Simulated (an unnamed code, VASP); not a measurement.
**Al: VASP beside the unnamed code**

The input INCAR:

```
SYSTEM = Al
ALGO = Normal
EDIFF = 1E-7
EDIFFG = -0.05
ENCUT = 500
GGA = PE
GGA_COMPAT = .FALSE.
IBRION = 2
ISIF = 3
ISMEAR = 0
LASPH = .TRUE.
LCHARG = .FALSE.
LREAL = .FALSE.
LWAVE = .FALSE.
NELM = 120
NELMIN = 4
NSW = 80
PREC = Accurate
SIGMA = 0.1
```

Contents of KPOINTS:

```
k-points
0
G
  12 12 4
  0 0 0
```

The input POSCAR:

```
Al
1.0
    2.6401012134      0.0000000000      0.0000000000
   -1.3200506067      2.2863947194      0.0000000000
    0.0000000000      0.0000000000      8.4991216272
Al
4
Direct
    0.0000000000      0.0000000000      0.0000000000
    0.3333333333      0.6666666667      0.2500000000
    0.0000000000      0.0000000000      0.5000000000
    0.6666666667      0.3333333333      0.7500000000
```

Input for the unnamed code:

```yaml
crystal:
  lattice:
    - [2.6401012134, 0.0, 0.0]
    - [-1.3200506067, 2.2863947194, 0.0]
    - [0.0, 0.0, 8.4991216272]
  atoms:
    - { symbol: Al, position: [0.0, 0.0, 0.0] }
    - { symbol: Al, position: [0.3333333333, 0.6666666667, 0.25] }
    - { symbol: Al, position: [0.0, 0.0, 0.5] }
    - { symbol: Al, position: [0.6666666667, 0.3333333333, 0.75] }
basis:
  ecutwfc: 420
kpoints:
  mp_grid: { grid: [12, 12, 4] }
hamiltonian:
  xc: pbe
scf:
  occupations: { method: gaussian, width: 0.1 }
output:
  forces: true
  stress: true
  eigenvalues: true
relax:
  adjacent_minimum: "off"
  f_tol: 0.05
  max_steps: 60
  cell: { stress_tol: 0.5 }
```

Alike in both runs: task relaxation of cell and atoms; functional PBE; k mesh 12 × 12 × 4; occupations gaussian, width 0.1 eV; no spin polarisation.

```csv
,VASP,unnamed code
version,VASP 6.6.1,unnamed code
potentials or method,"VASP PAW PBE potentials, release 64 (Al), cutoff 500 eV","scalar-relativistic, plane waves, PAW"
valence electrons in the cell,12,12
```

```csv
,VASP,unnamed code,unnamed code less VASP
"gap on the k mesh at the Fermi level, each at its own relaxed structure (eV)",none,none,-
relaxed volume (Å³/atom),16.49,16.47,-0.023
relaxed cell length with the largest relative difference (Å),2.864,2.862,-0.0022
```

A gap of «none» marks a metal or a gap that the smearing closes.

Noted on VASP's run: the volume moved by over 15 %.

Cost of the runs:

|  | VASP | unnamed code |
| --- | --- | --- |
| wall time | not given | 7.5 s |
| run on | 1 core | 1 thread |
| processor | Intel Xeon Platinum 8259CL (Skylake/Cascade Lake) | Intel Xeon 6975P-C (Granite Rapids) |
| launch command | `mpirun -np 1 vasp_std > vasp.out` | `dft run input.yaml --threads 1 --pin off --max-ram 2560MiB --backend cpu --events-out ev --progress --plain --runs-dir out` |

Each run was timed once on a shared host, so it is rough. The unnamed code's time covers its whole relaxation, of 6 steps. The unnamed code was a development build.
